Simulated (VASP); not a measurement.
Wanted: the native input for a VASP 6.6.1 run.

| Property | Result |
| --- | --- |
| Task | single point |
| Functional | PBE |
| Potentials or basis | VASP PAW PBE potentials, release 64 (Pd) |
| Cutoff | 520 eV |
| k mesh | 13 × 13 × 13 |
| Occupations | fermi-dirac, width 0.03 eV |
| Spin | no spin polarisation |
| Dipole correction | no |
| Further INCAR settings | ALGO = Normal; EDIFF = 1e-06; NBANDS = 11 |

The structure of Pd lies in POSCAR:

```
Pd
1.0
    2.5776070080      0.0000000000      0.0000000000
    0.0000000000      2.5776070080      0.0000000000
    0.0000000000      0.0000000000      2.5776070080
Pd
1
Direct
    0.0000000000      0.0000000000      0.0000000000
```

This cell differs from its parent crystal: volume scaled by 0.96.

One way to write it, as run:

INCAR

```
PREC = Accurate ; ENCUT = 520
EDIFF = 1E-6 ; ISMEAR = -1
SIGMA = 0.03 ; LREAL = F
LASPH = T ; NELM = 60
ALGO = Normal ; ISIF = 2
LWAVE = F ; LCHARG = T
GGA = PE ; LELF = T
LVHAR = T ; NBANDS = 11
```

KPOINTS

```
Automatic mesh
0
Gamma
  13 13 13
```

Potentials or basis: VASP PAW PBE potentials, release 64 (Pd).

Command:

```console
$ cat potpaw_PBE.64/Pd/POTCAR > POTCAR
$ mpirun -np 1 vasp_std > vasp.out
```

It gave:

| Property | Result |
| --- | --- |
| Pressure | 5.1 GPa |
| Band gap on the k mesh | zero (band 5 reaches 8.89 eV, above the bottom of band 6 at 7.11 eV) |

Run time: 15 s on 1 thread of Intel Xeon 8259CL, on a shared host, peak memory 0.13 GiB.
